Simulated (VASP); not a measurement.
Set up this calculation in VASP 6.6.1, as the native input.

```
Task                   : single point
Functional             : PBE
Potentials or basis    : VASP PAW PBE potentials, release 64 (In_d)
Cutoff                 : 400 eV
k mesh                 : 9 × 9 × 1
Occupations            : fermi-dirac, width 0.05 eV
Spin                   : no spin polarisation
Dipole correction      : no
Further INCAR settings : ALGO = Normal; EDIFF = 1e-06; NBANDS = 26; NELMDL = -8
```

The structure of In lies in POSCAR:

```
In
1.0
    3.3354847820      0.0000000000      0.0000000000
   -1.6677423910      2.8886145552      0.0000000000
    0.0000000000      0.0000000000     20.5091429200
In
3
Direct
    0.3333333333      0.6666666667      0.3638476104
    0.6666666667      0.3333333333      0.5000000000
    0.3333333333      0.6666666667      0.6361523896
```

These files were run (other wordings do the same):

INCAR

```
PREC = Accurate
ENCUT = 400
EDIFF = 1E-6
ISMEAR = -1
SIGMA = 0.05
LREAL = F
LASPH = T
NELM = 120
ALGO = Normal
ISIF = 2
LWAVE = F
LCHARG = F
GGA = PE
NBANDS = 26
GGA_COMPAT = F
NELMDL = -8
```

KPOINTS

```
Automatic mesh
0
Gamma
  9 9 1
```

Potentials or basis: VASP PAW PBE potentials, release 64 (In_d).

Command:

```bash
$ cat potpaw_PBE.64/In_d/POTCAR > POTCAR
$ mpirun -np 1 vasp_std > vasp.out
```

Results of the run:

- Band gap on the k mesh: zero (an odd number of electrons rules out a gap without spin polarisation)

Caveat: there is no dipole correction, which matters where the two faces differ; spin-orbit coupling is left out, which moves the levels of the heavy elements.

It took 54 s on 1 thread of Intel Xeon 8481C, with other jobs on the host, peak memory 0.24 GiB.
